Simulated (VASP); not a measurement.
## HoGeF4: single point with PBE

Crystal: HoGeF4.

```xyz
6
Lattice="3.9851 0.0000 0.0000 0.0000 3.9851 0.0000 0.0000 0.0000 5.7625" Properties=species:S:1:pos:R:3 pbc="T T T"
Ho    0.0000    0.0000    2.8813
Ge    0.0000    0.0000    0.0000
F     0.0000    1.9926    4.1472
F     1.9926    0.0000    4.1472
F     0.0000    1.9926    1.6153
F     1.9926    0.0000    1.6153
```

The cell was generated, and may not be a known phase.

- Program: VASP 6.6.1
- Task: single point
- Functional: PBE
- Potentials or basis: VASP PAW PBE potentials, release 64 (Ho, Ge_d, F)
- Cutoff: 800 eV
- k mesh: 10 × 10 × 8
- Occupations: gaussian, width 0.1 eV
- Spin: no spin polarisation
- Dipole correction: no
- Second try: not_converged
- Further INCAR settings: ALGO = All; EDIFF = 1e-06; NBANDS = 40

The pressure is 1.2 GPa and the largest force is 0.889 eV/Å. The band gap on the k mesh is zero (an odd number of electrons rules out a gap without spin polarisation).

Forces in eV/Å, atoms in the order of the input:
```
Ho   0.000  0.000  0.000
Ge   0.000  0.000  0.000
F    0.000  0.000  0.889
F    0.000  0.000  0.889
F    0.000  0.000 -0.889
F    0.000  0.000 -0.889
```

Stress tensor (GPa, compression positive):
```
-1.46  0.00  0.00
 0.00 -1.46  0.00
 0.00  0.00  6.54
```

Levels at points of the mesh, in eV from the Fermi level:
```
           k point  band 29  band 30  band 31  band 32  band 33  band 34  band 35  band 36
(0.00, 0.00, 0.00)    -0.15    -0.12     0.01     0.01     0.01     1.33     2.16     2.16
(0.50, 0.00, 0.00)    -0.17    -0.15    -0.10     0.01     0.04     0.91     2.04     2.35
(0.50, 0.50, 0.00)    -0.15    -0.14    -0.07    -0.07     0.12     1.14     1.14     2.51
(0.00, 0.00, 0.50)    -0.15    -0.15    -0.01     0.00     0.01     0.01     2.14     2.14
(0.50, 0.00, 0.50)    -0.14    -0.05     0.00     0.01     0.07     0.08     0.95     2.33
(0.50, 0.50, 0.50)    -0.15    -0.05    -0.05     0.03     0.11     0.71     1.05     1.05
```

Wall time 19 min on 4 MPI ranks on Intel(R) Xeon(R) Platinum 8259CL CPU @ 2.50GHz (Skylake/Cascade Lake), with other jobs on the host, peak memory 1.4 GiB a rank.

Caveat: the stress differs along the axes, from -1 to 7 GPa; spin-orbit coupling is left out, which moves the levels of the heavy elements; an odd number of electrons without spin polarisation forces a metal; a magnetic or distorted state may lie lower; the run has no spin polarisation; semilocal functionals describe open f shells poorly, which spoils levels, moments and volumes. With open d or f shells a metallic result of PBE can be an artefact of self-interaction; +U or a hybrid may open a gap.
